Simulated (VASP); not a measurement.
# FeSi2 (P4/mmm) in VASP: further runs, part 2 of 2

VASP 6.6.1.

**3. Single point, PBEsol (biaxial strain in the a-b plane: -2.0 %)**

Contents of INCAR:

```
SYSTEM = FeSi2
PREC = Accurate ; ENCUT = 520
EDIFF = 1E-6 ; ISMEAR = 0
SIGMA = 0.1 ; LREAL = .False.
LASPH = .True. ; NELM = 100
ALGO = Normal ; ISIF = 2
LWAVE = .False. ; LCHARG = .True.
GGA = PS ; LELF = .True.
LVHAR = .True. ; NBANDS = 15
```

Contents of KPOINTS:

```
regular mesh
0
Gamma
  16 16 8
  0 0 0
```

Contents of POSCAR:

```
FeSi2
1.0
    2.6227559441      0.0000000000      0.0000000000
    0.0000000000      2.6227559441      0.0000000000
    0.0000000000      0.0000000000      5.1676387175
Fe Si
1 2
Direct
    0.0000000000      0.0000000000      0.0000000000
    0.5000000000      0.5000000000      0.2728636914
    0.5000000000      0.5000000000      0.7271363086
```

Potentials or basis: VASP PAW PBE potentials, release 64 (Fe, Si).

Run with:

```
$ cat potpaw_PBE.64/Fe/POTCAR potpaw_PBE.64/Si/POTCAR > POTCAR
$ mpirun -np 1 vasp_std > vasp.out
```

OUTCAR:

```text
SYSTEM = FeSi2
   PREC = Accurate
   ENCUT = 520
   EDIFF = 1E-6
   ISMEAR = 0
   LREAL = .False.
   LASPH = .True.
   NELM = 100
   ISIF = 2
   GGA = PS

 ion  position               nearest neighbor table
   1  0.000  0.000  0.000-   2 2.33   3 2.33   2 2.33   3 2.33   2 2.33   3 2.33   2 2.33   3 2.33

   2  0.500  0.500  0.273-   1 2.33   1 2.33   1 2.33   1 2.33   3 2.35   3 2.82
   3  0.500  0.500  0.727-   1 2.33   1 2.33   1 2.33   1 2.33   2 2.35   2 2.82

  LATTYP: Found a simple tetragonal cell.
 ALAT       =     2.6227559441
 C/A-ratio  =     1.9703086477

  Lattice vectors:

 A1 = (   2.6227559441,   0.0000000000,   0.0000000000)
 A2 = (   0.0000000000,   2.6227559441,   0.0000000000)
 A3 = (   0.0000000000,   0.0000000000,   5.1676387175)

Analysis of symmetry for initial positions (statically):
=====================================================================
 Subroutine PRICEL returns:
 Original cell was already a primitive cell.

 Routine SETGRP: Setting up the symmetry group for a
 simple tetragonal supercell.

 Subroutine GETGRP returns: Found 16 space group operations
 (whereof 16 operations were pure point group operations)
 out of a pool of 16 trial point group operations.

[... 183 lines left out ...]
     10      15.6111      0.00000
     11      16.2969      0.00000
     12      17.7122      0.00000
     13      18.5174      0.00000
     14      18.6035      0.00000
[... 401 lines left out ...]
      2       2.5555      2.00000
      3       3.4243      2.00000
      4       5.8800      2.00000
      5       6.1559      2.00000
      6       7.4037      2.00000
      7       8.6016      2.00000
      8       9.6353      2.00000
      9      10.5262      0.35871
     10      11.9039      0.00000
     11      12.8491      0.00000
     12      16.1679      0.00000
     13      19.0002      0.00000
     14      19.7242      0.00000
     15      21.5592      0.00000

 [... further k-points ...]

------------------------ aborting loop because EDIFF is reached ----------------------------------------

  FORCE on cell =-STRESS in cart. coord.  units (eV):
  Direction    XX          YY          ZZ          XY          YZ          ZX
  --------------------------------------------------------------------------------------
  -------------------------------------------------------------------------------------
  Total        2.0681346      2.0681346     -0.2431315     -0.0000000      0.0000000     -0.0000000
  in kB       93.2140709     93.2140709    -10.9583167     -0.0000000      0.0000000     -0.0000000
  external PRESSURE =      58.4899417 kB  Pullay stress =       0.0000000 kB

 VOLUME and BASIS-vectors are now :
 -----------------------------------------------------------------------------
  energy-cutoff  :      520.00
  volume of cell :       35.55
      direct lattice vectors                 reciprocal lattice vectors
     2.622755944  0.000000000  0.000000000     0.381278328  0.000000000  0.000000000
     0.000000000  2.622755944  0.000000000     0.000000000  0.381278328  0.000000000
     0.000000000  0.000000000  5.167638718     0.000000000  0.000000000  0.193511980

 POSITION                                       TOTAL-FORCE (eV/Angst)
 -----------------------------------------------------------------------------------
      0.00000      0.00000      0.00000         0.000000      0.000000      0.000000
      1.31138      1.31138      1.41006         0.000000     -0.000000      0.182932
      1.31138      1.31138      3.75758        -0.000000     -0.000000     -0.182932
 -----------------------------------------------------------------------------------
    total drift:                               -0.000000     -0.000000      0.000000

  FREE ENERGIE OF THE ION-ELECTRON SYSTEM (eV)
  ---------------------------------------------------
  free  energy   TOTEN  =       -21.9111344368 eV

  energy  without entropy=      -21.9056610002  energy(sigma->0) =      -21.90839772
```

OSZICAR:

```text
N       E                     dE             d eps       ncg     rms          rms(c)
DAV:   1     0.586038969916E+02    0.58604E+02   -0.70707E+03  6894   0.109E+03
DAV:   2    -0.201024421434E+02   -0.78706E+02   -0.68949E+02  7030   0.207E+02
DAV:   3    -0.235875772211E+02   -0.34851E+01   -0.33742E+01  9130   0.478E+01
DAV:   4    -0.236578744238E+02   -0.70297E-01   -0.70201E-01  7742   0.650E+00
DAV:   5    -0.236596537998E+02   -0.17794E-02   -0.17791E-02  9158   0.110E+00    0.182E+01
DAV:   6    -0.258450735426E+02   -0.21854E+01   -0.14621E+01  8555   0.920E+01    0.173E+01
DAV:   7    -0.221195007522E+02    0.37256E+01   -0.12829E+01  9107   0.824E+01    0.573E+00
DAV:   8    -0.219410186426E+02    0.17848E+00   -0.54035E-01  9444   0.950E+00    0.179E+00
DAV:   9    -0.219125839975E+02    0.28435E-01   -0.60365E-02  9455   0.488E+00    0.672E-01
DAV:  10    -0.219111615420E+02    0.14225E-02   -0.47214E-03  8671   0.633E-01    0.999E-02
DAV:  11    -0.219111407404E+02    0.20802E-04   -0.27759E-04  8642   0.182E-01    0.563E-02
DAV:  12    -0.219111351589E+02    0.55815E-05   -0.22000E-05  8773   0.525E-02    0.272E-02
DAV:  13    -0.219111344368E+02    0.72207E-06   -0.51337E-06  8528   0.262E-02
   1 F= -.21911134E+02 E0= -.21908398E+02  d E =-.547344E-02
```

Run time: 70 s. Hardware: 1 thread of AMD EPYC 7R13 (Zen 3), shared host; peak memory 0.21 GiB.

What came out:

```yaml
Free_energy: -21.9111 eV
Pressure: 5.8 GPa
Largest_force: 0.183 eV/Å
Band_gap_on_the_k_mesh: zero (bands 8 and 9 overlap by 0.51 eV)
```

Forces in eV/Å, atoms in the order of the input:
```
Fe   0.000  0.000  0.000
Si   0.000  0.000  0.183
Si   0.000  0.000 -0.183
```

Stress tensor (GPa, compression positive):
```
 9.32  0.00  0.00
 0.00  9.32  0.00
 0.00  0.00 -1.10
```

Caveat: the cell differs from its parent crystal (biaxial strain in the a-b plane: -2.0 %); the stress differs along the axes, from -1 to 9 GPa; the PAW data sets were made with another functional, which shifts forces and pressure a little; the run has no spin polarisation.

**4. Single point, PBEsol (biaxial strain in the a-b plane: +1.0 %, then relaxed in part)**

Contents of INCAR:

```
PREC = Accurate
ENCUT = 520
EDIFF = 1E-7
ISMEAR = 0
SIGMA = 0.1
LREAL = False
LASPH = True
NELM = 60
ALGO = Normal
ISIF = 2
LWAVE = False
LCHARG = True
GGA = PS
LELF = True
LVHAR = True
NBANDS = 15
```

Contents of KPOINTS:

```
Automatic mesh
0
Gamma
  16 16 8
```

Contents of POSCAR:

```
FeSi2
1.0
    2.7030443914      0.0000000000      0.0000000000
    0.0000000000      2.7030443914      0.0000000000
    0.0000000000      0.0000000000      5.0849602377
Fe Si
1 2
Direct
    0.0000000000      0.0000000000      0.0000000000
    0.5000000000      0.5000000000      0.2709921561
    0.5000000000      0.5000000000      0.7290078439
```

Run with:

```
$ cat potpaw_PBE.64/Fe/POTCAR potpaw_PBE.64/Si/POTCAR > POTCAR
$ mpirun -np 1 vasp_std > vasp.out
```

Run time: 78 s. Hardware: 1 thread of AMD EPYC 7R13 (Zen 3), shared host; peak memory 0.21 GiB.

Results (log left out):

```yaml
Free_energy: -21.9464 eV
Pressure: -2.2 GPa
Largest_force: 0.016 eV/Å
Band_gap_on_the_k_mesh: zero (bands 8 and 9 overlap by 0.27 eV)
```

Forces in eV/Å, atoms in the order of the input:
```
Fe   0.000  0.000  0.000
Si   0.000  0.000  0.016
Si   0.000  0.000 -0.016
```

Stress tensor (GPa, compression positive):
```
-3.49  0.00  0.00
 0.00 -3.49  0.00
 0.00  0.00  0.47
```

Levels at points of the mesh, in eV from the Fermi level:
```
           k point  band 6  band 7  band 8  band 9  band 10  band 11
(0.00, 0.00, 0.00)   -1.51   -1.51   -0.68    4.38     4.38     6.88
(0.50, 0.00, 0.00)   -3.14   -2.11   -1.10    0.11     1.52     2.31
(0.50, 0.50, 0.00)   -3.32   -2.20    0.12    0.44     2.54     2.97
(0.00, 0.00, 0.50)   -1.56   -1.56   -0.68    2.64     5.54     5.54
(0.50, 0.00, 0.50)   -2.37   -2.11   -1.11    0.54     2.49     4.90
(0.50, 0.50, 0.50)   -3.30   -1.73    0.12    0.43     0.43     1.20
```

Caveat: the cell differs from its parent crystal (biaxial strain in the a-b plane: +1.0 %, then relaxed in part); the PAW data sets were made with another functional, which shifts forces and pressure a little; the run has no spin polarisation. Spin polarisation is off, so any magnetic state and its effect on volume and gap are missing.

**5. Single point, PBEsol (biaxial strain in the a-b plane: +1.0 %)**

Contents of INCAR:

```
SYSTEM = FeSi2
PREC = Accurate ; ENCUT = 520
EDIFF = 1E-7 ; ISMEAR = 0
SIGMA = 0.1 ; LREAL = .FALSE.
LASPH = .TRUE. ; NELM = 60
ALGO = Normal ; ISIF = 2
LWAVE = .FALSE. ; LCHARG = .FALSE.
GGA = PS ; NBANDS = 15
```

Contents of KPOINTS:

```
Automatic mesh
0
G
  16 16 8
  0 0 0
```

Contents of POSCAR:

```
FeSi2
1.0
    2.7030443914      0.0000000000      0.0000000000
    0.0000000000      2.7030443914      0.0000000000
    0.0000000000      0.0000000000      5.0757241948
Fe Si
1 2
Direct
    0.0000000000      0.0000000000      0.0000000000
    0.5000000000      0.5000000000      0.2719321963
    0.5000000000      0.5000000000      0.7280678037
```

Run with:

```
$ cat potpaw_PBE.64/Fe/POTCAR potpaw_PBE.64/Si/POTCAR > POTCAR
$ mpirun -np 1 vasp_std > vasp.out
```

Wall time 70 s (1 thread of AMD EPYC 7R13 (Zen 3), shared host); peak memory 0.21 GiB.

The run converged. Its results:

```
Free energy            : -21.9454 eV
Pressure               : -1.9 GPa
Largest force          : 0.146 eV/Å
Band gap on the k mesh : zero (bands 8 and 9 overlap by 0.28 eV)
```

Forces in eV/Å, atoms in the order of the input:
```
Fe   0.000  0.000  0.000
Si   0.000  0.000 -0.146
Si   0.000  0.000  0.146
```

Stress tensor (GPa, compression positive):
```
-3.63  0.00  0.00
 0.00 -3.63  0.00
 0.00  0.00  1.46
```

Levels at points of the mesh, in eV from the Fermi level:
```csv
k point,band 4,band 5,band 6,band 7,band 8,band 9,band 10,band 11,band 12,band 13
"(0.00, 0.00, 0.00)",-3.55,-1.56,-1.50,-1.50,-0.67,4.37,4.37,6.95,7.08,7.98
"(0.50, 0.00, 0.00)",-4.49,-3.63,-3.14,-2.10,-1.09,0.12,1.55,2.32,7.92,8.30
"(0.50, 0.50, 0.00)",-4.47,-4.47,-3.37,-2.21,0.13,0.46,2.54,2.96,2.96,3.57
"(0.00, 0.00, 0.50)",-3.53,-2.16,-1.55,-1.55,-0.67,2.69,5.56,5.56,6.33,6.52
"(0.50, 0.00, 0.50)",-6.19,-3.10,-2.36,-2.09,-1.10,0.55,2.55,4.89,5.11,8.04
"(0.50, 0.50, 0.50)",-4.71,-3.28,-3.28,-1.72,0.13,0.40,0.40,1.18,2.79,3.86
```

Caveat: the cell differs from its parent crystal (biaxial strain in the a-b plane: +1.0 %); the stress differs along the axes, from -4 to 1 GPa; the PAW data sets were made with another functional, which shifts forces and pressure a little; the run has no spin polarisation.

**6. Summary**

```csv
cell,gap on the mesh (eV),pressure (GPa),largest force (eV/Å)
"a = 2.623, b = 2.623, c = 5.151 Å, 3 atoms, atomic positions A",none,6.4,0.03
"a = 2.623, b = 2.623, c = 5.168 Å, 3 atoms, atomic positions B",none,5.8,0.18
"a = 2.703, b = 2.703, c = 5.085 Å, 3 atoms, atomic positions C",none,-2.2,0.02
"a = 2.703, b = 2.703, c = 5.076 Å, 3 atoms, atomic positions D",none,-1.9,0.15
```

Alike in all rows: task single point; level PBEsol; potentials or basis VASP PAW PBE potentials, release 64 (Fe, Si); no spin polarisation; k mesh 16 × 16 × 8; cutoff (eV) 520; smearing gaussian 0.1 eV.

Caveats: the PAW data sets were made with another functional, which shifts forces and pressure a little; the run has no spin polarisation; the stress differs along the axes, from 1 to 9 GPa (at least some runs); the stress differs along the axes, from -1 to 9 GPa (at least some runs); the stress differs along the axes, from -4 to 1 GPa (at least some runs).

Total energies depend on the potentials used, so only differences within one code and one set of settings carry meaning.
